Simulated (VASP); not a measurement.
# GaCo (Pm-3m) in VASP: a series of runs

GaCo is run at these levels: LDA; tasks: single point.

Program: VASP 6.6.1. These are calculated values, not measurements. Logs are shortened: lines on timing, memory, paths and dates and some standing lists are left out, and cuts for length are marked.

## 1. The cell of the first run

It takes space group Pm-3m (No. 221, cubic). Conventional cell: a = 2.878 Å, b = 2.878 Å, c = 2.878 Å, α = 90.00°, β = 90.00°, γ = 90.00°. Ga (site symmetry m-3m) has 8 Co at 2.49 Å and 6 Ga at 2.88 Å within 3.3 Å. Within 3.3 Å of Co (site symmetry m-3m) lie 8 Ga at 2.49 Å and 6 Co at 2.88 Å.

## 2. Single point, LDA

Contents of POSCAR:

```
GaCo
1.0
    2.8780000000      0.0000000000      0.0000000000
    0.0000000000      2.8780000000      0.0000000000
    0.0000000000      0.0000000000      2.8780000000
Ga Co
1 1
Direct
    0.5000000000      0.5000000000      0.5000000000
    0.0000000000      0.0000000000      0.0000000000
```

Contents of INCAR.step1:

```
SYSTEM = GaCo
ALGO = Normal
EDIFF = 1E-6
ENCUT = 520
GGA = CA
ISIF = 2
ISMEAR = -1
LASPH = .True.
LCHARG = .True.
LMAXMIX = 4
LREAL = .False.
LWAVE = .False.
NBANDS = 18
NELM = 60
PREC = Accurate
SIGMA = 0.08
```

Contents of KPOINTS.step1:

```
k-points
0
Gamma
  11 11 11
  0 0 0
```

Contents of INCAR.step2:

```
SYSTEM = GaCo
ALGO = Normal
EDIFF = 1E-6
ENCUT = 520
GGA = CA
ICHARG = 11
ISIF = 2
ISMEAR = -5
LASPH = .True.
LCHARG = .False.
LMAXMIX = 4
LORBIT = 11
LREAL = .False.
LWAVE = .False.
NBANDS = 18
NEDOS = 2001
NELM = 60
PREC = Accurate
SIGMA = 0.08
```

Contents of KPOINTS.step2:

```
k-points
0
Gamma
  17 17 17
  0 0 0
```

Potentials or basis: VASP PAW LDA potentials, release 64 (Ga_d, Co).

The run is started by

```bash
$ cat potpaw_LDA.64/Ga_d/POTCAR potpaw_LDA.64/Co/POTCAR > POTCAR
$ cp INCAR.step1 INCAR
$ cp KPOINTS.step1 KPOINTS
$ mpirun -np 1 vasp_std > vasp.out
$ cp INCAR.step2 INCAR
$ cp KPOINTS.step2 KPOINTS
$ mpirun -np 1 vasp_std > vasp.out
```

OUTCAR:

```text
SYSTEM = GaCo
   EDIFF = 1E-6
   ENCUT = 520
   GGA = CA
   ICHARG = 11
   ISIF = 2
   ISMEAR = -5
   LASPH = .True.
   LORBIT = 11
   LREAL = .False.
   NELM = 60
   PREC = Accurate

 ion  position               nearest neighbor table
   1  0.500  0.500  0.500-   2 2.49   2 2.49   2 2.49   2 2.49   2 2.49   2 2.49   2 2.49   2 2.49

   2  0.000  0.000  0.000-   1 2.49   1 2.49   1 2.49   1 2.49   1 2.49   1 2.49   1 2.49   1 2.49

  LATTYP: Found a simple cubic cell.
 ALAT       =     2.8780000000

  Lattice vectors:

 A1 = (   2.8780000000,   0.0000000000,   0.0000000000)
 A2 = (   0.0000000000,   2.8780000000,   0.0000000000)
 A3 = (   0.0000000000,   0.0000000000,   2.8780000000)

Analysis of symmetry for initial positions (statically):
=====================================================================
 Subroutine PRICEL returns:
 Original cell was already a primitive cell.

 Routine SETGRP: Setting up the symmetry group for a
 simple cubic supercell.

 Subroutine GETGRP returns: Found 48 space group operations
 (whereof 48 operations were pure point group operations)
 out of a pool of 48 trial point group operations.

The static configuration has the point symmetry O_h .

Analysis of symmetry for dynamics (positions and initial velocities):
=====================================================================
 Subroutine PRICEL returns:
 Original cell was already a primitive cell.

 Routine SETGRP: Setting up the symmetry group for a
 simple cubic supercell.

 Subroutine GETGRP returns: Found 48 space group operations
 (whereof 48 operations were pure point group operations)
 out of a pool of 48 trial point group operations.

The dynamic configuration has the point symmetry O_h .

 Subroutine INISYM returns: Found 48 space group operations
 (whereof 48 operations are pure point group operations),
 and found     1 'primitive' translations

----------------------------------------------------------------------------------------

                                     Primitive cell

  volume of cell :      23.8381

  direct lattice vectors                    reciprocal lattice vectors
     2.878000000  0.000000000  0.000000000     0.347463516  0.000000000  0.000000000
     0.000000000  2.878000000  0.000000000     0.000000000  0.347463516  0.000000000
     0.000000000  0.000000000  2.878000000     0.000000000  0.000000000  0.347463516

  length of vectors
     2.878000000  2.878000000  2.878000000     0.347463516  0.347463516  0.347463516

  position of ions in fractional coordinates (direct lattice)
     0.500000000  0.500000000  0.500000000
     0.000000000  0.000000000  0.000000000

  ion indices of the primitive-cell ions
   primitive index   ion index
                 1           1
                 2           2

----------------------------------------------------------------------------------------

 KPOINTS: k-points

Automatic generation of k-mesh.
 Grid dimensions read from file:
 generate k-points for:   17   17   17

 Generating k-lattice:

  Cartesian coordinates                     Fractional coordinates (reciprocal lattice)
     0.020439030  0.000000000  0.000000000     0.058823529  0.000000000  0.000000000
     0.000000000  0.020439030  0.000000000     0.000000000  0.058823529  0.000000000
     0.000000000  0.000000000  0.020439030     0.000000000  0.000000000  0.058823529

  Length of vectors
     0.020439030  0.020439030  0.020439030

  Shift w.r.t. Gamma in fractional coordinates (k-lattice)
     0.000000000  0.000000000  0.000000000

 TETIRR: Found   2433 inequivalent tetrahedra from    29478

 Subroutine IBZKPT returns following result:
 ===========================================

 Found    165 irreducible k-points:

 Following reciprocal coordinates:
            Coordinates               Weight
  0.000000  0.000000  0.000000      1.000000
  0.058824  0.000000  0.000000      6.000000
  0.117647  0.000000  0.000000      6.000000
  0.176471  0.000000  0.000000      6.000000
  0.235294  0.000000  0.000000      6.000000
  0.294118  0.000000  0.000000      6.000000
[... 16 lines left out ...]
  0.411765  0.117647  0.000000     24.000000
  0.470588  0.117647  0.000000     24.000000
 [... further k-points ...]
   k-points           NKPTS =    165   k-points in BZ     NKDIM =    165   number of bands    NBANDS=     18
   number of dos      NEDOS =   2001   number of ions     NIONS =      2
   total plane-waves  NPLWV =  13824
   dimension x,y,z NGX =    24 NGY =   24 NGZ =   24
   dimension x,y,z NGXF=    48 NGYF=   48 NGZF=   48
   ions per type =               1   1
   NGX,Y,Z   is equivalent  to a cutoff of  13.86, 13.86, 13.86 a.u.
   NGXF,Y,Z  is equivalent  to a cutoff of  27.73, 27.73, 27.73 a.u.
 SYSTEM =  GaCo
   PREC   = accura    normal or accurate (medium, high low for compatibility)
   ISTART =      0    job   : 0-new  1-cont  2-samecut
   ICHARG =     11    charge: 1-file 2-atom 10-const
   ISPIN  =      1    spin polarized calculation?
   LNONCOLLINEAR =      F non collinear calculations
   LSORBIT =      F    spin-orbit coupling
   LASPH  =      T    aspherical Exc in radial PAW
   ENCUT  =  520.0 eV  38.22 Ry    6.18 a.u.   5.35  5.35  5.35*2*pi/ulx,y,z
   NELM   =     60;   NELMIN=  2; NELMDL=  0     # of ELM steps
   EDIFF  = 0.1E-05   stopping-criterion for ELM
   LREAL  =      F    real-space projection
   EDIFFG = 0.1E-04   stopping-criterion for IOM
   NSW    =      0    number of steps for IOM
   IBRION =     -1    ionic relax: 0-MD 1-quasi-New 2-CG
   NFREE  =      0    steps in history (QN), initial steepest desc. (CG)
   ISIF   =      2    stress and relaxation
   ISYM   =      2    0-nonsym 1-usesym 2-fastsym
   POTIM  = 0.5000    time-step for ionic-motion
   TEBEG  =    0.0;   TEEND  =   0.0 temperature during run
   PSTRESS=    0.0 pullay stress
   NELECT =      22.0000    total number of electrons
   NUPDOWN=      -1.0000    fix difference up-down
   EMIN   =  10.00;   EMAX   =-10.00  energy-range for DOS
   EFERMI =   0.00;   METHOD = LEGACY
   ISMEAR =    -5;   SIGMA  =   0.08  broadening in eV -4-tet -1-fermi 0-gaus
   EFERMI_NEDOS =   21; number of points for ismear=-14 and -15
   IALGO  =     38    algorithm
   IMIX   =      4    mixing-type and parameters
     AMIX     =   0.40;   BMIX     =  1.00
     AMIX_MAG =   1.60;   BMIX_MAG =  1.00
  volume/ion in A,a.u.               =      11.92        80.43
  Fermi-wavevector in a.u.,A,eV,Ry     =   1.593890  3.012015 34.565389  2.540484
  Thomas-Fermi vector in A             =   2.692049
   LORBIT       =     11    0 simple, 1 ext, 2 COOP (PROOUT), +10 PAW based schemes
   GGA     = CA    functional components
   LHFCALC =     F    Hartree Fock is set to
   AEXX    =    0.0000 exact exchange contribution
   IVDW    =     0    specifies the selected vdW correction
   LEPSILON=     F    determine dielectric tensor
   LRPA    =     F    only Hartree local field effects (RPA)
 non-spin polarized calculation
 Fermi weights with tetrahedron method with Bloechl corrections
  energy-cutoff  :      520.00
  volume of cell :       23.84
 maximum number of plane-waves:       657
 NGX is ok and might be reduce to    24

 number of electron      22.0000018 magnetization

 Free energy of the ion-electron system (eV)
  ---------------------------------------------------
  ext. energy  EPLUGINS =         0.00000000
  ---------------------------------------------------
  free energy    TOTEN  =       -12.46227987 eV

  energy without entropy =      -12.46227987  energy(sigma->0) =      -12.46227987

 E-fermi :   9.5490     XC(G=0): -13.5395

 val. band max:        9.5224021013   @ k =   0.4706   0.4118   0.2353
 cond. band min:       9.5438104453   @ k =   0.4706   0.2941   0.0588
 fundamental gap:      0.0214083441
 Fermi energy:         9.5489779447

 k-point     1 :       0.0000    0.0000    0.0000
  band No.  band energies     occupation
      1      -5.7252      2.00000
      2      -5.7252      2.00000
      3      -5.3823      2.00000
      4      -5.3823      2.00000
      5      -5.3823      2.00000
      6      -2.5462      2.00000
[... 10 lines left out ...]
     17      21.8746      0.00000
     18      32.4640      0.00000

 k-point     2 :       0.0588    0.0000    0.0000
  band No.  band energies     occupation
      1      -5.7234      2.00000
      2      -5.7159      2.00000
      3      -5.3856      2.00000
      4      -5.3856      2.00000
      5      -5.3815      2.00000
      6      -2.4809      2.00000
[... 10 lines left out ...]
     17      22.2256      0.00000
     18      31.9107      0.00000

 k-point     3 :       0.1176    0.0000    0.0000
  band No.  band energies     occupation
      1      -5.7181      2.00000
      2      -5.6896      2.00000
      3      -5.3952      2.00000
      4      -5.3952      2.00000
      5      -5.3793      2.00000
      6      -2.2848      2.00000
[... 10 lines left out ...]
     17      23.5714      0.00000
     18      30.7688      0.00000

 k-point     4 :       0.1765    0.0000    0.0000
  band No.  band energies     occupation
      1      -5.7102      2.00000
      2      -5.6507      2.00000
      3      -5.4097      2.00000
      4      -5.4097      2.00000
      5      -5.3760      2.00000
      6      -1.9579      2.00000
[... 375 lines left out ...]
      4      -5.4623      2.00000
      5      -5.3809      2.00000
      6       0.0148      2.00000
[... 10 lines left out ...]
     17      24.5960      0.00000
     18      24.9336      0.00000

 k-point    23 :       0.4118    0.1176    0.0000
  band No.  band energies     occupation
      1      -5.6525      2.00000
      2      -5.5044      2.00000
      3      -5.4748      2.00000
      4      -5.4659      2.00000
      5      -5.3788      2.00000
      6       0.7910      2.00000
[... 10 lines left out ...]
     17      23.6442      0.00000
     18      24.9901      0.00000

 k-point    24 :       0.4706    0.1176    0.0000
  band No.  band energies     occupation
      1      -5.6490      2.00000
      2      -5.5120      2.00000
      3      -5.4815      2.00000
      4      -5.4497      2.00000
      5      -5.3778      2.00000
      6       1.5400      2.00000
[... 10 lines left out ...]
     17      22.6865      0.00000
     18      25.2166      0.00000

 [... further k-points ...]

------------------------ aborting loop because EDIFF is reached ----------------------------------------

  FORCE on cell =-STRESS in cart. coord.  units (eV):
  Direction    XX          YY          ZZ          XY          YZ          ZX
  --------------------------------------------------------------------------------------
  -------------------------------------------------------------------------------------
  Total       -1.9972322     -1.9972322     -1.9972322     -0.0000000      0.0000000      0.0000000
  in kB     -134.2353127   -134.2353127   -134.2353127     -0.0000000      0.0000000      0.0000000
  external PRESSURE =    -134.2353127 kB  Pullay stress =       0.0000000 kB

 VOLUME and BASIS-vectors are now :
 -----------------------------------------------------------------------------
  energy-cutoff  :      520.00
  volume of cell :       23.84
      direct lattice vectors                 reciprocal lattice vectors
     2.878000000  0.000000000  0.000000000     0.347463516  0.000000000  0.000000000
     0.000000000  2.878000000  0.000000000     0.000000000  0.347463516  0.000000000
     0.000000000  0.000000000  2.878000000     0.000000000  0.000000000  0.347463516

 POSITION                                       TOTAL-FORCE (eV/Angst)
 -----------------------------------------------------------------------------------
      1.43900      1.43900      1.43900         0.000000      0.000000      0.000000
      0.00000      0.00000      0.00000         0.000000      0.000000      0.000000
 -----------------------------------------------------------------------------------
    total drift:                                0.000000      0.000000     -0.000000

  FREE ENERGIE OF THE ION-ELECTRON SYSTEM (eV)
  ---------------------------------------------------
  free  energy   TOTEN  =       -12.4622798743 eV

  energy  without entropy=      -12.4622798743  energy(sigma->0) =      -12.46227987

 total charge

# of ion       s       p       d       tot
------------------------------------------
    1        0.858   0.890  10.051  11.800
    2        0.387   0.449   7.528   8.365
--------------------------------------------------
tot          1.246   1.340  17.579  20.165
```

Wall time 64 s (1 thread of Intel Xeon 8259CL, shared host); peak memory 0.19 GiB.

Results:

| Item | Value |
| --- | --- |
| Valence electrons inside the program's atomic spheres | Ga 11.80; Co 8.37 |

Levels at points of the mesh, in eV from the Fermi level:
```
           k point  band 8  band 9  band 10  band 11  band 12  band 13  band 14  band 15
(0.00, 0.00, 0.00)   -2.60   -0.75    -0.75    -0.75     5.13     5.13     5.13    11.15
```

Caveat: the run has no spin polarisation.

## 3. Single point, LDA, collinear spin, ferromagnetic start

POSCAR is that of step 2.

Contents of INCAR.step1:

```
SYSTEM = GaCo
PREC = Accurate
ENCUT = 520
EDIFF = 1E-7
ISMEAR = -1
SIGMA = 0.08
LREAL = .False.
LASPH = .True.
NELM = 150
ALGO = Normal
ISIF = 2
LWAVE = .False.
LCHARG = .True.
ISPIN = 2
MAGMOM = 0 2
LMAXMIX = 4
NBANDS = 22
```

Contents of KPOINTS.step1:

```
Automatic mesh
0
Gamma
  11 11 11
  0 0 0
```

Contents of INCAR.step2:

```
SYSTEM = GaCo
PREC = Accurate
ENCUT = 520
EDIFF = 1E-7
ISMEAR = -5
SIGMA = 0.08
LREAL = .False.
LASPH = .True.
NELM = 150
ALGO = Normal
ISIF = 2
LWAVE = .False.
LCHARG = .False.
ISPIN = 2
MAGMOM = 0 2
LORBIT = 10
LMAXMIX = 4
NEDOS = 2001
ICHARG = 11
```

Contents of KPOINTS.step2:

```
Automatic mesh
0
Gamma
  17 17 17
  0 0 0
```

Potentials or basis: VASP PAW LDA potentials, release 64 (Ga_d, Co).

The run is started by

```bash
$ cat potpaw_LDA.64/Ga_d/POTCAR potpaw_LDA.64/Co/POTCAR > POTCAR
$ cp INCAR.step1 INCAR
$ cp KPOINTS.step1 KPOINTS
$ mpirun -np 1 vasp_std > vasp.out
$ cp INCAR.step2 INCAR
$ cp KPOINTS.step2 KPOINTS
$ mpirun -np 1 vasp_std > vasp.out
```

OUTCAR:

```text
SYSTEM = GaCo
   PREC = Accurate
   ENCUT = 520
   EDIFF = 1E-7
   ISMEAR = -5
   LREAL = .False.
   LASPH = .True.
   NELM = 150
   ISIF = 2
   ISPIN = 2
   LORBIT = 10
   ICHARG = 11

 ion  position               nearest neighbor table
   1  0.500  0.500  0.500-   2 2.49   2 2.49   2 2.49   2 2.49   2 2.49   2 2.49   2 2.49   2 2.49

   2  0.000  0.000  0.000-   1 2.49   1 2.49   1 2.49   1 2.49   1 2.49   1 2.49   1 2.49   1 2.49

  LATTYP: Found a simple cubic cell.
 ALAT       =     2.8780000000

  Lattice vectors:

 A1 = (   2.8780000000,   0.0000000000,   0.0000000000)
 A2 = (   0.0000000000,   2.8780000000,   0.0000000000)
 A3 = (   0.0000000000,   0.0000000000,   2.8780000000)

Analysis of symmetry for initial positions (statically):
=====================================================================
 Subroutine PRICEL returns:
 Original cell was already a primitive cell.

 Routine SETGRP: Setting up the symmetry group for a
 simple cubic supercell.

 Subroutine GETGRP returns: Found 48 space group operations
 (whereof 48 operations were pure point group operations)
 out of a pool of 48 trial point group operations.

[... 1102 lines left out ...]

 [... further k-points ...]

------------------------ aborting loop because EDIFF is reached ----------------------------------------

  FORCE on cell =-STRESS in cart. coord.  units (eV):
  Direction    XX          YY          ZZ          XY          YZ          ZX
  --------------------------------------------------------------------------------------
  -------------------------------------------------------------------------------------
  Total       -2.0015779     -2.0015779     -2.0015779     -0.0000000      0.0000000     -0.0000000
  in kB     -134.5273897   -134.5273897   -134.5273897     -0.0000000      0.0000000     -0.0000000
  external PRESSURE =    -134.5273897 kB  Pullay stress =       0.0000000 kB

 VOLUME and BASIS-vectors are now :
 -----------------------------------------------------------------------------
  energy-cutoff  :      520.00
  volume of cell :       23.84
      direct lattice vectors                 reciprocal lattice vectors
     2.878000000  0.000000000  0.000000000     0.347463516  0.000000000  0.000000000
     0.000000000  2.878000000  0.000000000     0.000000000  0.347463516  0.000000000
     0.000000000  0.000000000  2.878000000     0.000000000  0.000000000  0.347463516

 POSITION                                       TOTAL-FORCE (eV/Angst)
 -----------------------------------------------------------------------------------
      1.43900      1.43900      1.43900         0.000000      0.000000      0.000000
      0.00000      0.00000      0.00000         0.000000      0.000000      0.000000
 -----------------------------------------------------------------------------------
    total drift:                                0.000000      0.000000     -0.000000

  FREE ENERGIE OF THE ION-ELECTRON SYSTEM (eV)
  ---------------------------------------------------
  free  energy   TOTEN  =       -12.4622798339 eV

  energy  without entropy=      -12.4622798339  energy(sigma->0) =      -12.46227983

 total charge

# of ion       s       p       d       tot
------------------------------------------
    1        0.858   0.890  10.051  11.800
    2        0.387   0.449   7.528   8.365
--------------------------------------------------
tot          1.246   1.340  17.579  20.165

 magnetization (x)

# of ion       s       p       d       tot
------------------------------------------
    1       -0.000  -0.000  -0.000  -0.000
    2        0.000  -0.000   0.000   0.000
--------------------------------------------------
tot         -0.000  -0.000   0.000   0.000
```

OUTCAR.step1:

```text
SYSTEM = GaCo
   PREC = Accurate
   ENCUT = 520
   EDIFF = 1E-7
   ISMEAR = -1
   LREAL = .False.
[... 1443 lines left out ...]
      1.43900      1.43900      1.43900         0.000000      0.000000      0.000000
      0.00000      0.00000      0.00000         0.000000      0.000000      0.000000
 -----------------------------------------------------------------------------------
    total drift:                                0.000000      0.000000     -0.000000

  FREE ENERGIE OF THE ION-ELECTRON SYSTEM (eV)
  ---------------------------------------------------
  free  energy   TOTEN  =       -12.4761471690 eV

  energy  without entropy=      -12.4491694222  energy(sigma->0) =      -12.46265830
```

It took 2.5 min on 1 thread of Intel Xeon 8259CL, shared host; peak memory 0.22 GiB.

Results:

- Net moment: 0.00 μB per cell
- Valence electrons inside the program's atomic spheres: Ga 11.80; Co 8.37

Caveat: the moments typed at the start vanished in this run.
